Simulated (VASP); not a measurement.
# As (Cmce) in VASP: a series of runs, part 2 of 2

VASP 6.6.1. The steps go on from the part before.

## 3. Electric field gradients, PBE

File INCAR:

```
SYSTEM = As
PREC = Accurate
ENCUT = 400
EDIFF = 1E-8
ISMEAR = -1
SIGMA = 0.05
LREAL = .FALSE.
LASPH = .TRUE.
NELM = 120
ALGO = Normal
ISIF = 2
LWAVE = .FALSE.
LCHARG = .FALSE.
GGA = PE
LEFG = .TRUE.
NBANDS = 18
GGA_COMPAT = .FALSE.
```

File KPOINTS:

```
regular mesh
0
G
  12 12 9
  0 0 0
```

File POSCAR:

```
As
1.0
    1.8250000000     -5.5000000000      0.0000000000
    1.8250000000      5.5000000000      0.0000000000
    0.0000000000      0.0000000000      4.4700000000
As
4
Direct
    0.1100000000      0.8900000000      0.9400000000
    0.6100000000      0.3900000000      0.5600000000
    0.8900000000      0.1100000000      0.0600000000
    0.3900000000      0.6100000000      0.4400000000
```

Potentials or basis: VASP PAW PBE potentials, release 64 (As).

Started as:

```
cat potpaw_PBE.64/As/POTCAR > POTCAR
mpirun -np 1 vasp_std > vasp.out
```

OUTCAR:

```text
SYSTEM = As
   PREC = Accurate
   ENCUT = 400
   EDIFF = 1E-8
   ISMEAR = -1
   LREAL = .FALSE.
   LASPH = .TRUE.
   NELM = 120
   ISIF = 2
   GGA = PE

 ion  position               nearest neighbor table
   1  0.110  0.890  0.940-   3 2.48   2 2.49   2 2.49
   2  0.610  0.390  0.560-   4 2.48   1 2.49   1 2.49
   3  0.890  0.110  0.060-   1 2.48   4 2.49   4 2.49
   4  0.390  0.610  0.440-   2 2.48   3 2.49   3 2.49

  LATTYP: Found a base centered orthorhombic cell.
 ALAT       =     3.6500000000
 B/A-ratio  =     3.0136986301
 C/A-ratio  =     1.2246575342

  Lattice vectors:

 A1 = (   1.8250000000,  -5.5000000000,   0.0000000000)
 A2 = (   1.8250000000,   5.5000000000,   0.0000000000)
 A3 = (   0.0000000000,   0.0000000000,   4.4700000000)

Analysis of symmetry for initial positions (statically):
=====================================================================
 Subroutine PRICEL returns:
 Original cell was already a primitive cell.

 Routine SETGRP: Setting up the symmetry group for a
 base centered orthorhombic supercell.

 Subroutine GETGRP returns: Found  8 space group operations
 (whereof  4 operations were pure point group operations)
 out of a pool of  8 trial point group operations.

The static configuration has the point symmetry C_2h.
 The point group associated with its full space group is D_2h.

Analysis of symmetry for dynamics (positions and initial velocities):
=====================================================================
 Subroutine PRICEL returns:
[... 675 lines left out ...]
------------------------ aborting loop because EDIFF is reached ----------------------------------------

  FORCE on cell =-STRESS in cart. coord.  units (eV):
  Direction    XX          YY          ZZ          XY          YZ          ZX
  --------------------------------------------------------------------------------------
  -------------------------------------------------------------------------------------
  Total        2.3308968      1.7626684      1.4354542      0.0000000      0.0000000      0.0000000
  in kB       41.6169797     31.4715495     25.6293057      0.0000000      0.0000000      0.0000000
  external PRESSURE =      32.9059449 kB  Pullay stress =       0.0000000 kB

 VOLUME and BASIS-vectors are now :
 -----------------------------------------------------------------------------
  energy-cutoff  :      400.00
  volume of cell :       89.74
      direct lattice vectors                 reciprocal lattice vectors
     1.825000000 -5.500000000  0.000000000     0.273972603 -0.090909091  0.000000000
     1.825000000  5.500000000  0.000000000     0.273972603  0.090909091  0.000000000
     0.000000000  0.000000000  4.470000000     0.000000000  0.000000000  0.223713647

 POSITION                                       TOTAL-FORCE (eV/Angst)
 -----------------------------------------------------------------------------------
      1.82500      4.29000      4.20180         0.000000     -0.159307     -0.006238
      1.82500     -1.21000      2.50320         0.000000     -0.159307      0.006238
      1.82500     -4.29000      0.26820         0.000000      0.159307      0.006238
      1.82500      1.21000      1.96680         0.000000      0.159307     -0.006238
 -----------------------------------------------------------------------------------
    total drift:                                0.000000      0.000000     -0.000000

  FREE ENERGIE OF THE ION-ELECTRON SYSTEM (eV)
  ---------------------------------------------------
  free  energy   TOTEN  =       -18.5452066021 eV

  energy  without entropy=      -18.5435328086  energy(sigma->0) =      -18.54436971

 Electric field gradients (V/A^2)
---------------------------------------------------------------------
 ion       V_xx      V_yy      V_zz      V_xy      V_xz      V_yz
---------------------------------------------------------------------
   1      44.290   -42.281    -2.009    -0.000     0.000    69.254
   2      44.290   -42.281    -2.009     0.000    -0.000   -69.254
   3      44.290   -42.281    -2.009     0.000     0.000    69.254
   4      44.290   -42.281    -2.009     0.000     0.000   -69.254
---------------------------------------------------------------------

 Electric field gradients after diagonalization (V/A^2)
 (convention: |V_zz| > |V_xx| > |V_yy|)
----------------------------------------------------------------------
 ion       V_xx      V_yy      V_zz     asymmetry (V_yy - V_xx)/ V_zz
----------------------------------------------------------------------
   1      49.977    44.290   -94.267       0.060
   2      49.977    44.290   -94.267       0.060
   3      49.977    44.290   -94.267       0.060
   4      49.977    44.290   -94.267       0.060
----------------------------------------------------------------------

           NMR quadrupolar parameters

 Cq : quadrupolar parameter    Cq=e*Q*V_zz/h
 eta: asymmetry parameters     (V_yy - V_xx)/ V_zz
 Q  : nuclear electric quadrupole moment in mb (millibarn)
----------------------------------------------------------------------
 ion       Cq(MHz)       eta       Q (mb)
----------------------------------------------------------------------
   1      -0.228       0.060       1.000
   2      -0.228       0.060       1.000
   3      -0.228       0.060       1.000
   4      -0.228       0.060       1.000
----------------------------------------------------------------------
```

OSZICAR:

```text
N       E                     dE             d eps       ncg     rms          rms(c)
DAV:   1     0.548479272999E+02    0.54848E+02   -0.67116E+03  7740   0.747E+02
DAV:   2    -0.150287901578E+02   -0.69877E+02   -0.67399E+02 10740   0.130E+02
DAV:   3    -0.185780256458E+02   -0.35492E+01   -0.35215E+01  9392   0.303E+01
DAV:   4    -0.186010322514E+02   -0.23007E-01   -0.22995E-01  9452   0.283E+00
DAV:   5    -0.186011363310E+02   -0.10408E-03   -0.10407E-03  9086   0.195E-01    0.477E+00
DAV:   6    -0.185644658612E+02    0.36670E-01   -0.15898E-02  8686   0.706E-01    0.287E+00
DAV:   7    -0.185449431882E+02    0.19523E-01   -0.35171E-02  8334   0.107E+00    0.124E-01
DAV:   8    -0.185450997673E+02   -0.15658E-03   -0.99230E-04  8490   0.170E-01    0.533E-02
DAV:   9    -0.185452075270E+02   -0.10776E-03   -0.19195E-04  8906   0.770E-02    0.194E-02
DAV:  10    -0.185452060103E+02    0.15167E-05   -0.76803E-06  8720   0.160E-02    0.719E-03
DAV:  11    -0.185452063877E+02   -0.37746E-06   -0.28280E-06  8558   0.977E-03    0.104E-03
DAV:  12    -0.185452065540E+02   -0.16630E-06   -0.91140E-08  9992   0.157E-03    0.381E-04
DAV:  13    -0.185452066095E+02   -0.55408E-07   -0.11137E-08  5906   0.653E-04    0.108E-04
DAV:  14    -0.185452066021E+02    0.73321E-08   -0.11716E-09  4570   0.240E-04
   1 F= -.18545207E+02 E0= -.18544370E+02  d E =-.167379E-02
```

stdout:

```text
POSCAR found type information on POSCAR As
 POSCAR found :  1 types and       4 ions
 scaLAPACK will be used
 LDA part: xc-table for (Slater+PW92), standard interpolation
 POSCAR, INCAR and KPOINTS ok, starting setup
 FFT: planning ... GRIDC
 FFT: planning ... GRID_SOFT
 FFT: planning ... GRID
 WAVECAR not read
 entering main loop
ion   1

ion   2

ion   3

ion   4
```

Wall time 7.1 min (1 thread of AMD EPYC 9755, shared host); peak memory 0.29 GiB.

What came out:

```yaml
Free_energy: -18.5452 eV
Pressure: 3.3 GPa
Largest_force: 0.159 eV/Å
Band_gap_on_the_k_mesh: zero (bands 10 and 11 overlap by 0.13 eV)
Largest_electric_field_gradient_by_atom: As -94.3 V/Å²
```

Forces in eV/Å, atoms in the order of the input:
```
As   0.000 -0.159 -0.006
As   0.000 -0.159  0.006
As   0.000  0.159  0.006
As   0.000  0.159 -0.006
```

Levels at points of the mesh, in eV from the Fermi level:
| k point | band 6 | band 7 | band 8 | band 9 | band 10 | band 11 | band 12 | band 13 | band 14 | band 15 |
| --- | --- | --- | --- | --- | --- | --- | --- | --- | --- | --- |
| (0.00, 0.00, 0.00) | -4.30 | -3.03 | -2.23 | -1.86 | -1.05 | 1.97 | 2.05 | 2.52 | 3.40 | 4.84 |
| (0.50, 0.00, 0.00) | -3.79 | -2.51 | -2.51 | -2.35 | -2.35 | 0.86 | 0.86 | 1.05 | 1.05 | 3.24 |
| (0.50, 0.50, 0.00) | -4.45 | -3.38 | -1.66 | -1.26 | -0.33 | 0.13 | 1.97 | 2.41 | 3.03 | 4.84 |

Electric field gradients, principal values (V/Å²):
| atom | least | middle | greatest (by size) |
| --- | --- | --- | --- |
| 1 As | 44.290 | 49.977 | -94.267 |
| 2 As | 44.290 | 49.977 | -94.267 |
| 3 As | 44.290 | 49.977 | -94.267 |
| 4 As | 44.290 | 49.977 | -94.267 |

Caveat: the cell stands under pressure; without QUAD_EFG the Cq values of the log hold for a quadrupole moment of 1 mb, not for the nuclei.
